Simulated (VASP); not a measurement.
Sc:

```
Sc
1.0
     0.00000    2.30972    2.30972
     2.30972    0.00000    2.30972
     2.30972    2.30972    0.00000
Sc
1
Cartesian
  0.0000 0.0000 0.0000
```

Base run:

- Program: VASP 6.6.1
- Functional: PBEsol
- Potentials or basis: VASP PAW PBE potentials, release 64 (Sc_sv)
- Cutoff: 520 eV
- k mesh: 13 × 13 × 13
- Occupations: fermi-dirac, width 0.03 eV
- Spin: no spin polarisation

Its results: pressure -2.2 GPa.

Question: The run is repeated on the same cell with these changes: functional from PBEsol to PBE. What comes out?

Answer: Pressure 0.0 GPa.

PBE binds less tightly than PBEsol, so the same cell stands under more pressure.

Caveats: the PAW data sets were made with another functional, which shifts forces and pressure a little (some runs).

Time and hardware: of two timed runs behind this, the shorter needed 6.2 s of wall time and the longer 6.5 s, on one MPI rank of Intel Xeon 6975P-C (Granite Rapids). The hosts were shared with other jobs, which can slow a run.
